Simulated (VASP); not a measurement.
A run of VASP 6.6.1 is set up as follows.

INCAR

```
ALGO = Fast
EDIFF = 1E-7
ENCUT = 520
GGA = PE
ISIF = 2
ISMEAR = 0
LASPH = T
LCHARG = T
LELF = T
LREAL = F
LVHAR = T
LWAVE = F
NBANDS = 20
NELM = 60
PREC = Accurate
SIGMA = 0.1
```

File KPOINTS:

```
k-points
0
Gamma
  18 18 18
```

File POSCAR:

```
CsIr2
1.0
   -1.7341176969      1.7341176969      6.4891285570
    1.7341176969     -1.7341176969      6.4891285570
    1.7341176969      1.7341176969     -6.4891285570
Cs Ir
1 2
Direct
    0.0000000000      0.0000000000      0.0000000000
    0.7250117877      0.7250117877      0.0000000000
    0.2749882123      0.2749882123      0.0000000000
```

Potentials or basis: VASP PAW PBE potentials, release 64 (Cs_sv, Ir).

Run with:

```bash
$ cat potpaw_PBE.64/Cs_sv/POTCAR potpaw_PBE.64/Ir/POTCAR > POTCAR
$ mpirun -np 1 vasp_std > vasp.out
```

(1) Predict the pressure.

(2) Estimate the largest force.

Answers

(1) 0.2 GPa.

(2) 0.044 eV/Å.

Time and hardware: the PBE single point behind this (3 atoms in its input) needed 32 min of wall time on one MPI rank of Intel Xeon 6975P-C (Granite Rapids). The host was shared with other jobs.
